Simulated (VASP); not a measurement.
Hg, 4 atoms in the cell. Symmetry: P6_3/mmc, No. 194, hexagonal system. The conventional cell has a = 2.828 Å, b = 2.828 Å, c = 9.477 Å, α = 90.00°, β = 90.00°, γ = 120.00°. Within 3.7 Å of Hg (site symmetry -3m) lie 12 Hg at 2.83 to 2.88 Å. Hg (site symmetry -6m2) has 12 Hg at 2.83 to 2.88 Å within 3.7 Å. 

* Program: VASP 6.6.1
* Task: single point
* Functional: PBE
* Dispersion: D3(BJ)
* Potentials or basis: VASP PAW PBE potentials, release 64 (Hg_sv_GW)
* Cutoff: 550 eV
* k mesh: 18 × 18 × 6
* Occupations: gaussian, width 0.1 eV
* Spin: no spin polarisation
* Dipole correction: no
* Further INCAR settings: ALGO = Normal; EDIFF = 1e-06; NBANDS = 48

Potentials or basis: VASP PAW PBE potentials, release 64 (Hg_sv_GW).

Run with:

```bash
$ cat potpaw_PBE.64/Hg_sv_GW/POTCAR > POTCAR
$ mpirun -np 1 vasp_std > vasp.out
```

Hardware: 1 thread of Intel(R) Xeon(R) 6975P-C (Granite Rapids), with other jobs on the host.

**Question.** How long does it take, and how much memory?

**Answer.** Wall time 3 min on 1 thread of Intel(R) Xeon(R) 6975P-C (Granite Rapids), on a shared host, peak memory 0.51 GiB. Counts: scf iterations 12, k points 148.
